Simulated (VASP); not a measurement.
# SnGeP6 (Pm-3) in VASP: single point with PBE

Aim: the single point of SnGeP6 with PBE.

Everything below comes from runs of VASP 6.6.1. Logs are shortened: lines on timing, memory, paths and dates and some standing lists are left out, and cuts for length are marked.

### Step 1. The cell of the first run

Symmetry: Pm-3, No. 200, cubic system. The conventional cell has a = 5.409 Å, b = 5.409 Å, c = 5.409 Å, α = 90.00°, β = 90.00°, γ = 90.00°. Within 4.2 Å of Sn (site symmetry m-3) lie 12 P at 3.18 Å. Within 3.8 Å of Ge (site symmetry m-3) lie 12 P at 2.90 Å. Within 2.9 Å of P (site symmetry mm2) lie 1 P at 2.08 Å and 2 Ge at 2.90 Å.

The cell was generated, and may not be a known phase.

### Step 2. Single point, PBE

INCAR reads:

```
SYSTEM = SnGeP6
PREC = Accurate ; ENCUT = 500
EDIFF = 1E-6 ; ISMEAR = 0
SIGMA = 0.2 ; LREAL = .FALSE.
LASPH = .TRUE. ; NELM = 120
ALGO = Normal ; ISIF = 2
LWAVE = .FALSE. ; LCHARG = .FALSE.
GGA = PE ; NBANDS = 39
GGA_COMPAT = .FALSE.
```

KPOINTS reads:

```
Automatic mesh
0
G
  3 3 3
  0 0 0
```

POSCAR reads:

```
SnGeP6
1.0
    5.4089570201      0.0000000000      0.0000000000
    0.0000000000      5.4089570201      0.0000000000
    0.0000000000      0.0000000000      5.4089570201
Sn Ge P
1 1 6
Direct
    0.0000000000      0.0000000000      0.0000000000
    0.5000000000      0.5000000000      0.5000000000
    0.0000000000      0.5000000000      0.6923434041
    0.5000000000      0.3076565959      0.0000000000
    0.6923434041      0.0000000000      0.5000000000
    0.0000000000      0.5000000000      0.3076565959
    0.5000000000      0.6923434041      0.0000000000
    0.3076565959      0.0000000000      0.5000000000
```

Potentials or basis: VASP PAW PBE potentials, release 64 (Sn_d, Ge_d, P).

The run is started by

```console
$ cat potpaw_PBE.64/Sn_d/POTCAR potpaw_PBE.64/Ge_d/POTCAR potpaw_PBE.64/P/POTCAR > POTCAR
$ mpirun -np 1 vasp_std > vasp.out
```

OUTCAR:

```text
SYSTEM = SnGeP6
   PREC = Accurate
   ENCUT = 500
   EDIFF = 1E-6
   ISMEAR = 0
   LREAL = .FALSE.
   LASPH = .TRUE.
   NELM = 120
   ISIF = 2
   GGA = PE

 ion  position               nearest neighbor table
   1  0.000  0.000  0.000-   3 3.18   4 3.18   5 3.18   6 3.18   7 3.18   8 3.18   5 3.18   8 3.18
                             3 3.18   6 3.18   4 3.18   7 3.18
   2  0.500  0.500  0.500-   3 2.90   4 2.90   5 2.90   6 2.90   7 2.90   8 2.90   4 2.90   7 2.90
                             5 2.90   8 2.90   3 2.90   6 2.90
   3  0.000  0.500  0.692-   6 2.08   2 2.90   2 2.90   1 3.18   1 3.18
   4  0.500  0.308  0.000-   7 2.08   2 2.90   2 2.90   1 3.18   1 3.18
   5  0.692  0.000  0.500-   8 2.08   2 2.90   2 2.90   1 3.18   1 3.18
   6  0.000  0.500  0.308-   3 2.08   2 2.90   2 2.90   1 3.18   1 3.18
   7  0.500  0.692  0.000-   4 2.08   2 2.90   2 2.90   1 3.18   1 3.18
   8  0.308  0.000  0.500-   5 2.08   2 2.90   2 2.90   1 3.18   1 3.18

  LATTYP: Found a simple cubic cell.
 ALAT       =     5.4089570201

  Lattice vectors:

 A1 = (   5.4089570201,   0.0000000000,   0.0000000000)
 A2 = (   0.0000000000,   5.4089570201,   0.0000000000)
 A3 = (   0.0000000000,   0.0000000000,   5.4089570201)

Analysis of symmetry for initial positions (statically):
=====================================================================
 Subroutine PRICEL returns:
 Original cell was already a primitive cell.

 Routine SETGRP: Setting up the symmetry group for a
 simple cubic supercell.

 Subroutine GETGRP returns: Found 24 space group operations
 (whereof 24 operations were pure point group operations)
 out of a pool of 48 trial point group operations.

The static configuration has the point symmetry T_h .

Analysis of symmetry for dynamics (positions and initial velocities):
=====================================================================
 Subroutine PRICEL returns:
 Original cell was already a primitive cell.

 Routine SETGRP: Setting up the symmetry group for a
 simple cubic supercell.

 Subroutine GETGRP returns: Found 24 space group operations
 (whereof 24 operations were pure point group operations)
 out of a pool of 48 trial point group operations.

The dynamic configuration has the point symmetry T_h .

 Subroutine INISYM returns: Found 24 space group operations
 (whereof 24 operations are pure point group operations),
 and found     1 'primitive' translations

----------------------------------------------------------------------------------------

                                     Primitive cell

  volume of cell :     158.2489

  direct lattice vectors                    reciprocal lattice vectors
     5.408957020  0.000000000  0.000000000     0.184878526  0.000000000  0.000000000
     0.000000000  5.408957020  0.000000000     0.000000000  0.184878526  0.000000000
     0.000000000  0.000000000  5.408957020     0.000000000  0.000000000  0.184878526

  length of vectors
     5.408957020  5.408957020  5.408957020     0.184878526  0.184878526  0.184878526

  position of ions in fractional coordinates (direct lattice)
     0.000000000  0.000000000  0.000000000
     0.500000000  0.500000000  0.500000000
     0.000000000  0.500000000  0.692343404
     0.500000000  0.307656596  0.000000000
     0.692343404  0.000000000  0.500000000
     0.000000000  0.500000000  0.307656596
     0.500000000  0.692343404  0.000000000
     0.307656596  0.000000000  0.500000000

  ion indices of the primitive-cell ions
   primitive index   ion index
                 1           1
                 2           2
                 3           3
                 4           4
                 5           5
                 6           6
                 7           7
                 8           8

----------------------------------------------------------------------------------------

 KPOINTS: Automatic mesh

Automatic generation of k-mesh.
 Grid dimensions read from file:
 generate k-points for:    3    3    3

 Generating k-lattice:

  Cartesian coordinates                     Fractional coordinates (reciprocal lattice)
     0.061626175  0.000000000  0.000000000     0.333333333  0.000000000  0.000000000
     0.000000000  0.061626175  0.000000000     0.000000000  0.333333333  0.000000000
     0.000000000  0.000000000  0.061626175     0.000000000  0.000000000  0.333333333

  Length of vectors
     0.061626175  0.061626175  0.061626175

  Shift w.r.t. Gamma in fractional coordinates (k-lattice)
     0.000000000  0.000000000  0.000000000

 Subroutine IBZKPT returns following result:
 ===========================================

 Found      4 irreducible k-points:

 Following reciprocal coordinates:
            Coordinates               Weight
  0.000000  0.000000  0.000000      1.000000
  0.333333  0.000000  0.000000      6.000000
  0.333333  0.333333  0.000000     12.000000
  0.333333  0.333333  0.333333      8.000000
   k-points           NKPTS =      4   k-points in BZ     NKDIM =      4   number of bands    NBANDS=     39
   number of dos      NEDOS =    301   number of ions     NIONS =      8
   total plane-waves  NPLWV =  64000
   dimension x,y,z NGX =    40 NGY =   40 NGZ =   40
   dimension x,y,z NGXF=    80 NGYF=   80 NGZF=   80
   ions per type =               1   1   6
   NGX,Y,Z   is equivalent  to a cutoff of  12.29, 12.29, 12.29 a.u.
   NGXF,Y,Z  is equivalent  to a cutoff of  24.59, 24.59, 24.59 a.u.
 SYSTEM =  SnGeP6
   PREC   = accura    normal or accurate (medium, high low for compatibility)
   ISTART =      0    job   : 0-new  1-cont  2-samecut
   ICHARG =      2    charge: 1-file 2-atom 10-const
   ISPIN  =      1    spin polarized calculation?
   LNONCOLLINEAR =      F non collinear calculations
   LSORBIT =      F    spin-orbit coupling
   LASPH  =      T    aspherical Exc in radial PAW
   ENCUT  =  500.0 eV  36.75 Ry    6.06 a.u.   9.86  9.86  9.86*2*pi/ulx,y,z
   NELM   =    120;   NELMIN=  2; NELMDL= -5     # of ELM steps
   EDIFF  = 0.1E-05   stopping-criterion for ELM
   LREAL  =      F    real-space projection
   EDIFFG = 0.1E-04   stopping-criterion for IOM
   NSW    =      0    number of steps for IOM
   IBRION =     -1    ionic relax: 0-MD 1-quasi-New 2-CG
   NFREE  =      0    steps in history (QN), initial steepest desc. (CG)
   ISIF   =      2    stress and relaxation
   ISYM   =      2    0-nonsym 1-usesym 2-fastsym
   POTIM  = 0.5000    time-step for ionic-motion
   TEBEG  =    0.0;   TEEND  =   0.0 temperature during run
   PSTRESS=    0.0 pullay stress
   NELECT =      58.0000    total number of electrons
   NUPDOWN=      -1.0000    fix difference up-down
   EMIN   =  10.00;   EMAX   =-10.00  energy-range for DOS
   EFERMI =   0.00;   METHOD = LEGACY
   ISMEAR =     0;   SIGMA  =   0.20  broadening in eV -4-tet -1-fermi 0-gaus
   EFERMI_NEDOS =   21; number of points for ismear=-14 and -15
   IALGO  =     38    algorithm
   IMIX   =      4    mixing-type and parameters
     AMIX     =   0.40;   BMIX     =  1.00
     AMIX_MAG =   1.60;   BMIX_MAG =  1.00
  volume/ion in A,a.u.               =      19.78       133.49
  Fermi-wavevector in a.u.,A,eV,Ry     =   1.171576  2.213958 18.675239  1.372591
  Thomas-Fermi vector in A             =   2.308018
   LORBIT       =      0    0 simple, 1 ext, 2 COOP (PROOUT), +10 PAW based schemes
   GGA     = PE    functional components
   LHFCALC =     F    Hartree Fock is set to
   AEXX    =    0.0000 exact exchange contribution
   IVDW    =     0    specifies the selected vdW correction
   LEPSILON=     F    determine dielectric tensor
   LRPA    =     F    only Hartree local field effects (RPA)
 non-spin polarized calculation
 Gauss-broadening in eV      SIGMA  =   0.20
  energy-cutoff  :      500.00
  volume of cell :      158.25
 maximum number of plane-waves:      4032
 NGX is ok and might be reduce to    40

 number of electron      57.9999965 magnetization

 Free energy of the ion-electron system (eV)
  ---------------------------------------------------
  ext. energy  EPLUGINS =         0.00000000
  ---------------------------------------------------
  free energy    TOTEN  =       -36.06165402 eV

  energy without entropy =      -35.91341474  energy(sigma->0) =      -35.98753438

 E-fermi :   7.0470     XC(G=0): -10.3534

 val. band max:        7.0388606407   @ k =   0.3333   0.3333   0.0000
 cond. band min:       7.0858864284   @ k =   0.3333   0.0000   0.0000
 fundamental gap:      0.0470257877
 Fermi energy:         7.0469748483

 k-point     1 :       0.0000    0.0000    0.0000
  band No.  band energies     occupation
      1     -18.4388      2.00000
      2     -18.4388      2.00000
      3     -18.4325      2.00000
      4     -18.4325      2.00000
      5     -18.4325      2.00000
      6     -14.6955      2.00000
[... 31 lines left out ...]
     38      11.2664      0.00000
     39      11.2664      0.00000

 k-point     2 :       0.3333    0.0000    0.0000
  band No.  band energies     occupation
      1     -18.4388      2.00000
      2     -18.4382      2.00000
      3     -18.4326      2.00000
      4     -18.4325      2.00000
      5     -18.4325      2.00000
      6     -14.6954      2.00000
[... 31 lines left out ...]
     38      10.8426      0.00000
     39      11.4840      0.00000

 k-point     3 :       0.3333    0.3333    0.0000
  band No.  band energies     occupation
      1     -18.4385      2.00000
      2     -18.4379      2.00000
      3     -18.4326      2.00000
      4     -18.4326      2.00000
      5     -18.4325      2.00000
      6     -14.6948      2.00000
[... 31 lines left out ...]
     38      10.9833      0.00000
     39      11.3290      0.00000

 k-point     4 :       0.3333    0.3333    0.3333
  band No.  band energies     occupation
      1     -18.4379      2.00000
      2     -18.4379      2.00000
      3     -18.4326      2.00000
      4     -18.4326      2.00000
      5     -18.4326      2.00000
      6     -14.6935      2.00000
[... 31 lines left out ...]
     38      10.1746      0.00000
     39      10.8934      0.00000

------------------------ aborting loop because EDIFF is reached ----------------------------------------

  FORCE on cell =-STRESS in cart. coord.  units (eV):
  Direction    XX          YY          ZZ          XY          YZ          ZX
  --------------------------------------------------------------------------------------
  -------------------------------------------------------------------------------------
  Total       -0.2023157     -0.2023157     -0.2023157      0.0000000      0.0000000      0.0000000
  in kB       -2.0483285     -2.0483285     -2.0483285      0.0000000      0.0000000      0.0000000
  external PRESSURE =      -2.0483285 kB  Pullay stress =       0.0000000 kB

 VOLUME and BASIS-vectors are now :
 -----------------------------------------------------------------------------
  energy-cutoff  :      500.00
  volume of cell :      158.25
      direct lattice vectors                 reciprocal lattice vectors
     5.408957020  0.000000000  0.000000000     0.184878526  0.000000000  0.000000000
     0.000000000  5.408957020  0.000000000     0.000000000  0.184878526  0.000000000
     0.000000000  0.000000000  5.408957020     0.000000000  0.000000000  0.184878526

 POSITION                                       TOTAL-FORCE (eV/Angst)
 -----------------------------------------------------------------------------------
      0.00000      0.00000      0.00000        -0.000000      0.000000     -0.000000
      2.70448      2.70448      2.70448        -0.000000      0.000000     -0.000000
      0.00000      2.70448      3.74486        -0.000000      0.000000     -0.054349
      2.70448      1.66410      0.00000        -0.000000      0.054349     -0.000000
      3.74486      0.00000      2.70448        -0.054349      0.000000     -0.000000
      0.00000      2.70448      1.66410        -0.000000      0.000000      0.054349
      2.70448      3.74486      0.00000        -0.000000     -0.054349     -0.000000
      1.66410      0.00000      2.70448         0.054349      0.000000     -0.000000
 -----------------------------------------------------------------------------------
    total drift:                               -0.000000      0.000000     -0.000000

  FREE ENERGIE OF THE ION-ELECTRON SYSTEM (eV)
  ---------------------------------------------------
  free  energy   TOTEN  =       -36.0616540238 eV

  energy  without entropy=      -35.9134147419  energy(sigma->0) =      -35.98753438
```

It took 34 s on 1 thread of Intel Xeon (Emerald Rapids), shared host; peak memory 0.25 GiB.

What came out:

* Free energy: -36.0617 eV
* Pressure: -0.2 GPa
* Largest force: 0.054 eV/Å
* Band gap on the k mesh: zero (bands 29 and 30 overlap by 1.71 eV)

Forces in eV/Å, atoms in the order of the input:
```
Sn   0.000  0.000  0.000
Ge   0.000  0.000  0.000
P    0.000  0.000 -0.054
P    0.000  0.054  0.000
P   -0.054  0.000  0.000
P    0.000  0.000  0.054
P    0.000 -0.054  0.000
P    0.054  0.000  0.000
```

Levels at points of the mesh, in eV from the Fermi level:
```
           k point  band 27  band 28  band 29  band 30  band 31  band 32
(0.00, 0.00, 0.00)    -1.88    -1.59    -1.59    -1.59     0.90     0.90
```

Caveat: the k points lie up to 0.39 Å⁻¹ apart, too coarse for converged energies and pressures of a metal; spin-orbit coupling is left out, which moves the levels of the heavy elements.

The gap in the log of VASP goes by the Fermi energy; the results here count the filled bands.